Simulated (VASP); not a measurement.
# LiTlSe2 (R3m) in VASP: a series of runs

Aim: see how the results for LiTlSe2 move with the level of theory and the settings. Levels: r2SCAN, PBE. Tasks: single point.

Program: VASP 6.6.1. These are calculated values, not measurements. Logs are shortened: lines on timing, memory, paths and dates and some standing lists are left out, and cuts for length are marked.

## 1. The cell of the first run

It takes space group R3m (No. 160, trigonal). The conventional cell has a = 4.262 Å, b = 4.262 Å, c = 20.086 Å, α = 90.00°, β = 90.00°, γ = 120.00°. Li (site symmetry 3m) has 4 Se at 2.49 to 2.58 Å within 3.3 Å. Tl (site symmetry 3m) has 4 Se at 2.54 to 2.74 Å within 3.3 Å. Within 3.3 Å of Se (site symmetry 3m) lie 3 Li at 2.49 Å and 1 Tl at 2.54 Å. Within 3.4 Å of Se (site symmetry 3m) lie 1 Li at 2.58 Å and 3 Tl at 2.74 Å.

## 2. Single point, r2SCAN (uniaxial z strain -3.6%)

Contents of POSCAR:

```
LiTlSe2
1.0
    2.1308925953      1.2302714135      6.6953181597
   -2.1308925953      1.2302714135      6.6953181597
    0.0000000000     -2.4605428270      6.6953181597
Li Tl Se
1 1 2
Direct
    1.0123720072      0.0123720072      0.0123720072
    0.4900747424      0.4900747424      0.4900747424
    0.3638114128      0.3638114128      0.3638114128
    0.8837418376      0.8837418376      0.8837418376
```

Contents of INCAR.step1:

```
SYSTEM = LiTlSe2
PREC = Accurate ; ENCUT = 520
ISMEAR = -1 ; SIGMA = 0.02
LREAL = .False. ; LASPH = .True.
NELM = 100 ; NBANDS = 22
GGA = PE ; ALGO = Normal
EDIFF = 1E-4 ; LWAVE = .True.
LCHARG = .False.
```

Contents of INCAR.step2:

```
SYSTEM = LiTlSe2
PREC = Accurate ; ENCUT = 520
EDIFF = 1E-6 ; ISMEAR = -1
SIGMA = 0.02 ; LREAL = .False.
LASPH = .True. ; NELM = 100
ALGO = Normal ; ISIF = 2
LWAVE = .False. ; LCHARG = .False.
METAGGA = R2SCAN ; LMIXTAU = .True.
NBANDS = 22 ; ISTART = 1
```

Contents of KPOINTS:

```
Automatic mesh
0
Gamma
  8 8 8
  0 0 0
```

Potentials or basis: VASP PAW PBE potentials, release 64 (Li_sv, Tl_d, Se).

The run is started by

```console
$ cat potpaw_PBE.64/Li_sv/POTCAR potpaw_PBE.64/Tl_d/POTCAR potpaw_PBE.64/Se/POTCAR > POTCAR
$ cp INCAR.step1 INCAR
$ mpirun -np 1 vasp_std > vasp.out
$ cp INCAR.step2 INCAR
$ mpirun -np 1 vasp_std > vasp.out
```

OUTCAR:

```text
SYSTEM = LiTlSe2
   PREC = Accurate
   ENCUT = 520
   EDIFF = 1E-6
   ISMEAR = -1
   LREAL = .False.
   LASPH = .True.
   NELM = 100
   ISIF = 2
   METAGGA = R2SCAN
   ISTART = 1

 ion  position               nearest neighbor table
   1  0.012  0.012  0.012-   3 2.49   3 2.49   3 2.49   4 2.58
   2  0.490  0.490  0.490-   3 2.54   4 2.74   4 2.74   4 2.74
   3  0.364  0.364  0.364-   1 2.49   1 2.49   1 2.49   2 2.54
   4  0.884  0.884  0.884-   1 2.58   2 2.74   2 2.74   2 2.74

  LATTYP: Found a trigonal (rhomboedric) cell.
 ALAT       =     7.1331308878
 COS(alpha) =     0.8215186961

  Lattice vectors:

 A1 = (   2.1308925953,   1.2302714135,   6.6953181597)
 A2 = (  -2.1308925953,   1.2302714135,   6.6953181597)
 A3 = (   0.0000000000,  -2.4605428270,   6.6953181597)

Analysis of symmetry for initial positions (statically):
=====================================================================
 Subroutine PRICEL returns:
 Original cell was already a primitive cell.

 Routine SETGRP: Setting up the symmetry group for a
 trigonal (rhombohedral) supercell.

 Subroutine GETGRP returns: Found  6 space group operations
 (whereof  6 operations were pure point group operations)
 out of a pool of 12 trial point group operations.

The static configuration has the point symmetry C_3v.

Analysis of symmetry for dynamics (positions and initial velocities):
=====================================================================
 Subroutine PRICEL returns:
 Original cell was already a primitive cell.

 Routine SETGRP: Setting up the symmetry group for a
 trigonal (rhombohedral) supercell.

 Subroutine GETGRP returns: Found  6 space group operations
 (whereof  6 operations were pure point group operations)
 out of a pool of 12 trial point group operations.

The dynamic configuration has the point symmetry C_3v.

 Subroutine INISYM returns: Found  6 space group operations
 (whereof  6 operations are pure point group operations),
 and found     1 'primitive' translations

----------------------------------------------------------------------------------------

                                     Primitive cell

  volume of cell :     105.3137

  direct lattice vectors                    reciprocal lattice vectors
     2.130892595  1.230271413  6.695318160     0.234643455  0.135471462  0.049786033
    -2.130892595  1.230271413  6.695318160    -0.234643455  0.135471462  0.049786033
     0.000000000 -2.460542827  6.695318160     0.000000000 -0.270942923  0.049786033

  length of vectors
     7.133130888  7.133130888  7.133130888     0.275479068  0.275479068  0.275479068

  position of ions in fractional coordinates (direct lattice)
     0.012372007  0.012372007  0.012372007
     0.490074742  0.490074742  0.490074742
     0.363811413  0.363811413  0.363811413
     0.883741838  0.883741838  0.883741838

  ion indices of the primitive-cell ions
   primitive index   ion index
                 1           1
                 2           2
                 3           3
                 4           4

----------------------------------------------------------------------------------------

 KPOINTS: Automatic mesh

Automatic generation of k-mesh.
 Grid dimensions read from file:
 generate k-points for:    8    8    8

 Generating k-lattice:

  Cartesian coordinates                     Fractional coordinates (reciprocal lattice)
     0.029330432  0.016933933  0.006223254     0.125000000  0.000000000 -0.000000000
    -0.029330432  0.016933933  0.006223254     0.000000000  0.125000000 -0.000000000
     0.000000000 -0.033867865  0.006223254    -0.000000000 -0.000000000  0.125000000

  Length of vectors
     0.034434883  0.034434883  0.034434883

  Shift w.r.t. Gamma in fractional coordinates (k-lattice)
     0.000000000  0.000000000  0.000000000

 Subroutine IBZKPT returns following result:
 ===========================================

 Found     65 irreducible k-points:

 Following reciprocal coordinates:
            Coordinates               Weight
  0.000000  0.000000  0.000000      1.000000
  0.125000  0.000000 -0.000000      6.000000
  0.250000  0.000000 -0.000000      6.000000
  0.375000  0.000000 -0.000000      6.000000
  0.500000  0.000000 -0.000000      3.000000
  0.125000  0.125000 -0.000000      6.000000
[... 16 lines left out ...]
  0.250000  0.125000  0.125000      6.000000
  0.375000  0.125000  0.125000      6.000000
 [... further k-points ...]
   k-points           NKPTS =     65   k-points in BZ     NKDIM =     65   number of bands    NBANDS=     22
   number of dos      NEDOS =    301   number of ions     NIONS =      4
   total plane-waves  NPLWV = 157464
   dimension x,y,z NGX =    54 NGY =   54 NGZ =   54
   dimension x,y,z NGXF=   108 NGYF=  108 NGZF=  108
   ions per type =               1   1   2
   NGX,Y,Z   is equivalent  to a cutoff of  12.59, 12.59, 12.59 a.u.
   NGXF,Y,Z  is equivalent  to a cutoff of  25.17, 25.17, 25.17 a.u.
 SYSTEM =  LiTlSe2
   PREC   = accura    normal or accurate (medium, high low for compatibility)
   ISTART =      1    job   : 0-new  1-cont  2-samecut
   ICHARG =      0    charge: 1-file 2-atom 10-const
   ISPIN  =      1    spin polarized calculation?
   LNONCOLLINEAR =      F non collinear calculations
   LSORBIT =      F    spin-orbit coupling
   LASPH  =      T    aspherical Exc in radial PAW
   ENCUT  =  520.0 eV  38.22 Ry    6.18 a.u.  13.26 13.26 13.26*2*pi/ulx,y,z
   NELM   =    100;   NELMIN=  2; NELMDL=  0     # of ELM steps
   EDIFF  = 0.1E-05   stopping-criterion for ELM
   LREAL  =      F    real-space projection
   EDIFFG = 0.1E-04   stopping-criterion for IOM
   NSW    =      0    number of steps for IOM
   IBRION =     -1    ionic relax: 0-MD 1-quasi-New 2-CG
   NFREE  =      0    steps in history (QN), initial steepest desc. (CG)
   ISIF   =      2    stress and relaxation
   ISYM   =      2    0-nonsym 1-usesym 2-fastsym
   POTIM  = 0.5000    time-step for ionic-motion
   TEBEG  =    0.0;   TEEND  =   0.0 temperature during run
   PSTRESS=    0.0 pullay stress
   NELECT =      28.0000    total number of electrons
   NUPDOWN=      -1.0000    fix difference up-down
   EMIN   =  10.00;   EMAX   =-10.00  energy-range for DOS
   EFERMI =   0.00;   METHOD = LEGACY
   ISMEAR =    -1;   SIGMA  =   0.02  broadening in eV -4-tet -1-fermi 0-gaus
   EFERMI_NEDOS =   21; number of points for ismear=-14 and -15
   IALGO  =     38    algorithm
   IMIX   =      4    mixing-type and parameters
     AMIX     =   0.40;   BMIX     =  1.00
     AMIX_MAG =   1.60;   BMIX_MAG =  1.00
  volume/ion in A,a.u.               =      26.33       177.67
  Fermi-wavevector in a.u.,A,eV,Ry     =   1.052687  1.989290 15.077290  1.108150
  Thomas-Fermi vector in A             =   2.187779
   LORBIT       =      0    0 simple, 1 ext, 2 COOP (PROOUT), +10 PAW based schemes
   METAGGA = R2SCAN    functional components
   LHFCALC =     F    Hartree Fock is set to
   AEXX    =    0.0000 exact exchange contribution
   IVDW    =     0    specifies the selected vdW correction
   LEPSILON=     F    determine dielectric tensor
   LRPA    =     F    only Hartree local field effects (RPA)
 non-spin polarized calculation
  energy-cutoff  :      520.00
  volume of cell :      105.31
 maximum number of plane-waves:      2860
 NGX is ok and might be reduce to    54
   NGX = 27   NGY = 27   NGZ = 27

 number of electron      28.0000002 magnetization

 Free energy of the ion-electron system (eV)
  ---------------------------------------------------
  ext. energy  EPLUGINS =         0.00000000
  ---------------------------------------------------
  free energy    TOTEN  =       -86.94228070 eV

  energy without entropy =      -86.94202924  energy(sigma->0) =      -86.94215497

 E-fermi :   1.8886     XC(G=0):  -9.0220

 val. band max:        1.8675498279   @ k =   0.0000   0.0000   0.0000
 cond. band min:       2.2508155271   @ k =   0.1250   0.1250   0.1250
 fundamental gap:      0.3832656992
 Fermi energy:         1.8886151855

 k-point     1 :       0.0000    0.0000    0.0000
  band No.  band energies     occupation
      1     -43.9563      2.00000
      2     -11.6103      2.00000
      3     -10.7464      2.00000
      4      -9.6900      2.00000
      5      -9.6900      2.00000
      6      -9.5017      2.00000
[... 14 lines left out ...]
     21       9.5977      0.00000
     22      10.4903      0.00000

 k-point     2 :       0.1250    0.0000   -0.0000
  band No.  band energies     occupation
      1     -43.9562      2.00000
      2     -11.5800      2.00000
      3     -10.7345      2.00000
      4      -9.6775      2.00000
      5      -9.6332      2.00000
      6      -9.5043      2.00000
[... 14 lines left out ...]
     21       9.9643      0.00000
     22      11.3607      0.00000

 k-point     3 :       0.2500    0.0000   -0.0000
  band No.  band energies     occupation
      1     -43.9561      2.00000
      2     -11.5160      2.00000
      3     -10.7027      2.00000
      4      -9.6520      2.00000
      5      -9.5467      2.00000
      6      -9.4877      2.00000
[... 14 lines left out ...]
     21      10.8943      0.00000
     22      10.9279      0.00000

 k-point     4 :       0.3750    0.0000   -0.0000
  band No.  band energies     occupation
      1     -43.9560      2.00000
      2     -11.4654      2.00000
      3     -10.6662      2.00000
      4      -9.6344      2.00000
      5      -9.5542      2.00000
      6      -9.4674      2.00000
[... 14 lines left out ...]
     21      11.0054      0.00000
     22      11.3627      0.00000

 k-point     5 :       0.5000    0.0000   -0.0000
  band No.  band energies     occupation
      1     -43.9559      2.00000
      2     -11.4484      2.00000
      3     -10.6498      2.00000
      4      -9.6295      2.00000
      5      -9.5600      2.00000
      6      -9.4562      2.00000
[... 14 lines left out ...]
     21      10.9448      0.00000
     22      11.8787      0.00000

 k-point     6 :       0.1250    0.1250   -0.0000
  band No.  band energies     occupation
      1     -43.9562      2.00000
      2     -11.5784      2.00000
      3     -10.7335      2.00000
      4      -9.6775      2.00000
      5      -9.6324      2.00000
      6      -9.5045      2.00000
[... 14 lines left out ...]
     21      10.0015      0.00000
     22      11.2540      0.00000

 k-point     7 :       0.2500    0.1250   -0.0000
  band No.  band energies     occupation
      1     -43.9562      2.00000
      2     -11.5313      2.00000
      3     -10.7102      2.00000
      4      -9.6611      2.00000
      5      -9.5467      2.00000
      6      -9.5015      2.00000
[... 324 lines left out ...]
      6      -9.4867      2.00000
[... 14 lines left out ...]
     21      11.3437      0.00000
     22      11.6267      0.00000

 k-point    21 :       0.5000    0.5000   -0.0000
  band No.  band energies     occupation
      1     -43.9559      2.00000
      2     -11.4530      2.00000
      3     -10.6396      2.00000
      4      -9.6287      2.00000
      5      -9.5571      2.00000
      6      -9.4561      2.00000
[... 14 lines left out ...]
     21      11.6999      0.00000
     22      13.0465      0.00000

 k-point    22 :       0.1250    0.1250    0.1250
  band No.  band energies     occupation
      1     -43.9563      2.00000
      2     -11.6039      2.00000
      3     -10.7443      2.00000
      4      -9.6900      2.00000
      5      -9.6900      2.00000
      6      -9.5016      2.00000
[... 14 lines left out ...]
     21       9.6393      0.00000
     22      10.5294      0.00000

 k-point    23 :       0.2500    0.1250    0.1250
  band No.  band energies     occupation
      1     -43.9562      2.00000
      2     -11.5712      2.00000
      3     -10.7306      2.00000
      4      -9.6776      2.00000
      5      -9.6319      2.00000
      6      -9.5040      2.00000
[... 14 lines left out ...]
     21      10.0181      0.00000
     22      11.0841      0.00000

 k-point    24 :       0.3750    0.1250    0.1250
  band No.  band energies     occupation
      1     -43.9561      2.00000
      2     -11.5089      2.00000
      3     -10.6972      2.00000
      4      -9.6522      2.00000
      5      -9.5468      2.00000
      6      -9.4876      2.00000
[... 14 lines left out ...]
     21      10.5708      0.00000
     22      10.9745      0.00000

 [... further k-points ...]

------------------------ aborting loop because EDIFF is reached ----------------------------------------

  FORCE on cell =-STRESS in cart. coord.  units (eV):
  Direction    XX          YY          ZZ          XY          YZ          ZX
  --------------------------------------------------------------------------------------
  -------------------------------------------------------------------------------------
  Total        0.3974782      0.3974782      1.1994368      0.0000000      0.0000000     -0.0000000
  in kB        6.0469859      6.0469859     18.2474835      0.0000000      0.0000000     -0.0000000
  external PRESSURE =      10.1138184 kB  Pullay stress =       0.0000000 kB

 VOLUME and BASIS-vectors are now :
 -----------------------------------------------------------------------------
  energy-cutoff  :      520.00
  volume of cell :      105.31
      direct lattice vectors                 reciprocal lattice vectors
     2.130892595  1.230271413  6.695318160     0.234643455  0.135471462  0.049786033
    -2.130892595  1.230271413  6.695318160    -0.234643455  0.135471462  0.049786033
     0.000000000 -2.460542827  6.695318160     0.000000000 -0.270942923  0.049786033

 POSITION                                       TOTAL-FORCE (eV/Angst)
 -----------------------------------------------------------------------------------
      0.00000      0.00000      0.24850         0.000000      0.000000     -0.018452
      0.00000      0.00000      9.84362         0.000000     -0.000000     -0.016118
      0.00000      0.00000      7.30750         0.000000      0.000000      0.006615
      0.00000      0.00000     17.75080         0.000000      0.000000      0.027955
 -----------------------------------------------------------------------------------
    total drift:                                0.000000      0.000000     -0.016243

  FREE ENERGIE OF THE ION-ELECTRON SYSTEM (eV)
  ---------------------------------------------------
  free  energy   TOTEN  =       -86.9422807024 eV

  energy  without entropy=      -86.9420292402  energy(sigma->0) =      -86.94215497
```

It took 15 min on 1 thread of Intel Xeon 6975P-C (Granite Rapids), shared host; peak memory 0.52 GiB.

What came out:

- Free energy: -86.9423 eV
- Largest force: 0.028 eV/Å
- Band gap on the k mesh: zero (filled and empty bands touch)

Forces on the atoms (eV/Å):
```
Li   0.000  0.000 -0.018
Tl   0.000  0.000 -0.016
Se   0.000  0.000  0.007
Se   0.000  0.000  0.028
```

Caveat: the cell differs from its parent crystal (uniaxial z strain -3.6%); the cutoff is under 1.25 times the usual one of these potentials, so pressure, stress and relaxed cells hold a basis-set (Pulay) error; the PAW data sets were made with another functional, which shifts forces and pressure a little; spin-orbit coupling is left out, which moves the levels of the heavy elements.

## 3. Single point, PBE (uniaxial z strain -3.6%)

Contents of INCAR:

```
SYSTEM = LiTlSe2
  PREC = Accurate
  ENCUT = 520
  EDIFF = 1E-7
  ISMEAR = -1
  SIGMA = 0.02
  LREAL = .FALSE.
  LASPH = .TRUE.
  NELM = 100
  ALGO = Normal
  ISIF = 2
  LWAVE = .FALSE.
  LCHARG = .TRUE.
  GGA = PE
  LELF = .TRUE.
  LVHAR = .TRUE.
  NBANDS = 22
```

Contents of KPOINTS:

```
Automatic mesh
0
G
  8 8 8
  0 0 0
```

POSCAR is that of step 2.

Potentials or basis: VASP PAW PBE potentials, release 64 (Li_sv, Tl_d, Se).

The run is started by

```console
$ cat potpaw_PBE.64/Li_sv/POTCAR potpaw_PBE.64/Tl_d/POTCAR potpaw_PBE.64/Se/POTCAR > POTCAR
$ mpirun -np 1 vasp_std > vasp.out
```

Wall time 4 min (1 thread of Intel Xeon 6975P-C (Granite Rapids), shared host); peak memory 0.49 GiB.

It converged, with:

* Free energy: -13.3954 eV
* Largest force: 0.264 eV/Å
* Band gap on the k mesh: zero (filled and empty bands touch)

Forces in eV/Å, atoms in the order of the input:
```
Li   0.000  0.000  0.021
Tl   0.000  0.000  0.049
Se   0.000  0.000 -0.264
Se   0.000  0.000  0.194
```

Levels at points of the mesh, in eV from the Fermi level:
| k point | band 12 | band 13 | band 14 | band 15 | band 16 | band 17 |
| --- | --- | --- | --- | --- | --- | --- |
| (0.00, 0.00, 0.00) | -0.48 | -0.25 | -0.02 | -0.02 | 4.37 | 4.88 |
| (0.50, 0.00, 0.00) | -1.97 | -1.95 | -0.80 | 2.14 | 3.96 | 5.41 |
| (0.50, 0.50, 0.00) | -1.58 | -0.86 | -0.44 | 0.77 | 2.75 | 5.47 |
| (0.50, 0.50, 0.50) | -1.10 | -0.24 | -0.24 | 0.98 | 4.59 | 5.28 |

Caveat: the cell differs from its parent crystal (uniaxial z strain -3.6%); the cutoff is under 1.25 times the usual one of these potentials, so pressure, stress and relaxed cells hold a basis-set (Pulay) error; spin-orbit coupling is left out, which moves the levels of the heavy elements.
